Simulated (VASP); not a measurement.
# CuTe in VASP: single point with PBE

Aim: the single point of CuTe with PBE.

Program: VASP 6.6.1. These are calculated values, not measurements. Logs are shortened: lines on timing, memory, paths and dates and some standing lists are left out, and cuts for length are marked.

**1. The cell of the first run**

The cell holds a sheet with vacuum, 4 atoms: a = 4.187 Å, b = 5.128 Å, c = 17.000 Å, α = 90.00°, β = 90.00°, γ = 90.00°.

**2. Single point, PBE**

INCAR

```
PREC = Accurate
ENCUT = 520
EDIFF = 1E-6
ISMEAR = 0
SIGMA = 0.1
LREAL = False
LASPH = True
NELM = 100
ALGO = Normal
ISIF = 2
LWAVE = False
LCHARG = False
LDIPOL = True
IDIPOL = 3
DIPOL = 0.5 0.5 0.500
GGA = PE
NBANDS = 25
```

KPOINTS

```
Automatic mesh
0
Gamma
  4 4 1
```

POSCAR

```
CuTe
1.0
    4.1870957000      0.0000000000      0.0000000000
    0.0000000000      5.1277583000      0.0000000000
    0.0000000000      0.0000000000     17.0000000000
Cu Te
2 2
Direct
    0.0000000000      0.0600000000      0.5804231400
    0.5000000000      0.4400000000      0.5804231400
    0.0000000000      0.9400000000      0.4195768600
    0.5000000000      0.5600000000      0.4195768600
```

Potentials or basis: VASP PAW PBE potentials, release 64 (Cu, Te).

The run is started by

```
$ cat potpaw_PBE.64/Cu/POTCAR potpaw_PBE.64/Te/POTCAR > POTCAR
$ mpirun -np 1 vasp_std > vasp.out
```

OUTCAR:

```text
PREC = Accurate
   ENCUT = 520
   EDIFF = 1E-6
   ISMEAR = 0
   LREAL = False
   LASPH = True
   NELM = 100
   ISIF = 2
   GGA = PE

 ion  position               nearest neighbor table
   1  0.000  0.060  0.580-   3 2.80
   2  0.500  0.440  0.580-   4 2.80
   3  0.000  0.940  0.420-   1 2.80   4 2.86   4 2.86
   4  0.500  0.560  0.420-   2 2.80   3 2.86   3 2.86

  LATTYP: Found a simple orthorhombic cell.
 ALAT       =     4.1870957000
 B/A-ratio  =     1.2246575353
 C/A-ratio  =     4.0600934915

  Lattice vectors:

 A1 = (   4.1870957000,   0.0000000000,   0.0000000000)
 A2 = (   0.0000000000,   5.1277583000,   0.0000000000)
 A3 = (   0.0000000000,   0.0000000000,  17.0000000000)

Analysis of symmetry for initial positions (statically):
=====================================================================
 Subroutine PRICEL returns:
 Original cell was already a primitive cell.

 Routine SETGRP: Setting up the symmetry group for a
 simple orthorhombic supercell.

 Subroutine GETGRP returns: Found  4 space group operations
 (whereof  2 operations were pure point group operations)
 out of a pool of  8 trial point group operations.

The static configuration has the point symmetry C_1h.
 The point group associated with its full space group is C_2v.

Analysis of symmetry for dynamics (positions and initial velocities):
=====================================================================
 Subroutine PRICEL returns:
 Original cell was already a primitive cell.

 Routine SETGRP: Setting up the symmetry group for a
 simple orthorhombic supercell.

 Subroutine GETGRP returns: Found  4 space group operations
 (whereof  2 operations were pure point group operations)
 out of a pool of  8 trial point group operations.

The dynamic configuration has the point symmetry C_1h.
 The point group associated with its full space group is C_2v.

 Subroutine INISYM returns: Found  4 space group operations
 (whereof  2 operations are pure point group operations),
 and found     1 'primitive' translations

----------------------------------------------------------------------------------------

                                     Primitive cell

  volume of cell :     364.9971

  direct lattice vectors                    reciprocal lattice vectors
     4.187095700  0.000000000  0.000000000     0.238829029  0.000000000  0.000000000
[... 79 lines left out ...]
   NFREE  =      0    steps in history (QN), initial steepest desc. (CG)
   ISIF   =      2    stress and relaxation
   ISYM   =      2    0-nonsym 1-usesym 2-fastsym
   POTIM  = 0.5000    time-step for ionic-motion
   TEBEG  =    0.0;   TEEND  =   0.0 temperature during run
   PSTRESS=    0.0 pullay stress
   NELECT =      34.0000    total number of electrons
   NUPDOWN=      -1.0000    fix difference up-down
   EMIN   =  10.00;   EMAX   =-10.00  energy-range for DOS
   EFERMI =   0.00;   METHOD = LEGACY
   ISMEAR =     0;   SIGMA  =   0.10  broadening in eV -4-tet -1-fermi 0-gaus
   EFERMI_NEDOS =   21; number of points for ismear=-14 and -15
   IALGO  =     38    algorithm
   IMIX   =      4    mixing-type and parameters
     AMIX     =   0.40;   BMIX     =  1.00
     AMIX_MAG =   1.60;   BMIX_MAG =  1.00
  volume/ion in A,a.u.               =      91.25       615.78
  Fermi-wavevector in a.u.,A,eV,Ry     =   0.742115  1.402394  7.493205  0.550735
  Thomas-Fermi vector in A             =   1.836917
   LORBIT       =      0    0 simple, 1 ext, 2 COOP (PROOUT), +10 PAW based schemes
   GGA     = PE    functional components
   LHFCALC =     F    Hartree Fock is set to
   AEXX    =    0.0000 exact exchange contribution
   IVDW    =     0    specifies the selected vdW correction
   LEPSILON=     F    determine dielectric tensor
   LRPA    =     F    only Hartree local field effects (RPA)
 non-spin polarized calculation
 Gauss-broadening in eV      SIGMA  =   0.10
  energy-cutoff  :      520.00
  volume of cell :      365.00
 maximum number of plane-waves:      9880
 NGX is ok and might be reduce to    32

 dipolmoment           0.000000      0.000000     -0.002431 electrons x Angstroem

 number of electron      34.0000003 magnetization

 dipolmoment           0.000000      0.000000      0.000114 electrons x Angstroem

 Free energy of the ion-electron system (eV)
  ---------------------------------------------------
  ext. energy  EPLUGINS =         0.00000000
  ---------------------------------------------------
  free energy    TOTEN  =       -10.06059574 eV

  energy without entropy =      -10.03503581  energy(sigma->0) =      -10.04781578

 E-fermi :  -1.6356     XC(G=0):  -3.6694

 val. band max:       -1.6731624813   @ k =   0.2500   0.2500   0.0000
 cond. band min:      -1.6224094656   @ k =   0.0000   0.5000   0.0000
 fundamental gap:      0.0507530157
 Fermi energy:        -1.6356317453

 k-point     1 :       0.0000    0.0000    0.0000
  band No.  band energies     occupation
      1     -14.8817      2.00000
      2     -11.0100      2.00000
      3      -6.2673      2.00000
      4      -5.5302      2.00000
      5      -5.2296      2.00000
      6      -4.0545      2.00000
[... 241 lines left out ...]
     24       3.1090      0.00000
     25       4.4155      0.00000

------------------------ aborting loop because EDIFF is reached ----------------------------------------

 vacuum level on the upper side and lower side of the slab       (xc-potential included)        -0.151        -0.151

  FORCE on cell =-STRESS in cart. coord.  units (eV):
  Direction    XX          YY          ZZ          XY          YZ          ZX
  --------------------------------------------------------------------------------------
  -------------------------------------------------------------------------------------
  Total       -2.5061174     -1.8269122     -4.3657954      0.0000000      0.0000000      0.0000000
  in kB      -11.0007586     -8.0193450    -19.1639314      0.0000000      0.0000000      0.0000000
  external PRESSURE =     -12.7280117 kB  Pullay stress =       0.0000000 kB

 VOLUME and BASIS-vectors are now :
 -----------------------------------------------------------------------------
  energy-cutoff  :      520.00
  volume of cell :      365.00
      direct lattice vectors                 reciprocal lattice vectors
     4.187095700  0.000000000  0.000000000     0.238829029  0.000000000  0.000000000
     0.000000000  5.127758300  0.000000000     0.000000000  0.195016992  0.000000000
     0.000000000  0.000000000 17.000000000     0.000000000  0.000000000  0.058823529

 POSITION                                       TOTAL-FORCE (eV/Angst)
 -----------------------------------------------------------------------------------
      0.00000      0.30767      9.86719         0.000000      0.556422     -0.794293
      2.09355      2.25621      9.86719         0.000000     -0.556422     -0.794293
      0.00000      4.82009      7.13281         0.000000      1.473123      0.794293
      2.09355      2.87154      7.13281         0.000000     -1.473123      0.794293
 -----------------------------------------------------------------------------------
    total drift:                                0.000000     -0.000000      0.001161

  FREE ENERGIE OF THE ION-ELECTRON SYSTEM (eV)
  ---------------------------------------------------
  free  energy   TOTEN  =       -10.0605957435 eV

  energy  without entropy=      -10.0350358073  energy(sigma->0) =      -10.04781578

 vacuum level on the upper side and lower side of the slab         2.687         2.688
```

OSZICAR:

```text
N       E                     dE             d eps       ncg     rms          rms(c)
DAV:   1     0.233248455303E+03    0.23325E+03   -0.11095E+04   450   0.106E+03
DAV:   2     0.144040756746E+02   -0.21884E+03   -0.19877E+03   460   0.242E+02
DAV:   3    -0.904229818917E+01   -0.23446E+02   -0.22466E+02   611   0.961E+01
[... 14 lines left out ...]
DAV:  18    -0.100605853925E+02   -0.50994E-05   -0.67582E-07   375   0.348E-03    0.645E-04
DAV:  19    -0.100605901399E+02   -0.47473E-05   -0.28688E-07   349   0.538E-03    0.906E-04
DAV:  20    -0.100605934239E+02   -0.32840E-05   -0.16976E-07   349   0.640E-03    0.359E-04
DAV:  21    -0.100605949010E+02   -0.14772E-05   -0.76184E-08   364   0.264E-03    0.189E-04
DAV:  22    -0.100605957435E+02   -0.84247E-06   -0.60283E-08   348   0.156E-03
   1 F= -.10060596E+02 E0= -.10047816E+02  d E =-.255599E-01
```

Wall time 1.9 min (1 thread of Intel Xeon Platinum 8259CL at 2.50GHz (Skylake/Cascade Lake), shared host); peak memory 0.44 GiB.

Results:

| Property | Result |
| --- | --- |
| Free energy | -10.0606 eV |
| Largest force | 1.674 eV/Å |
| Band gap on the k mesh | zero (bands 17 and 18 overlap by 1.11 eV) |

Forces in eV/Å, atoms in the order of the input:
```
Cu   0.000  0.556 -0.794
Cu   0.000 -0.556 -0.794
Te   0.000  1.473  0.794
Te   0.000 -1.473  0.794
```

Levels at points of the mesh, in eV from the Fermi level:
```tsv
k point	band 15	band 16	band 17	band 18	band 19	band 20
(0.00, 0.00, 0.00)	-1.18	-1.05	-0.26	0.58	1.57	2.77
(0.50, 0.00, 0.00)	-1.25	-1.25	-0.47	-0.47	0.50	0.50
(0.00, 0.50, 0.00)	-1.32	-1.19	-1.01	0.01	0.31	0.37
(0.50, 0.50, 0.00)	-1.03	-1.03	0.64	0.64	2.10	2.10
```

Caveat: the k points lie up to 0.38 Å⁻¹ apart, too coarse for converged energies and pressures of a metal; spin-orbit coupling is left out, which moves the levels of the heavy elements.

The gap in the log of VASP goes by the Fermi energy; the results here count the filled bands.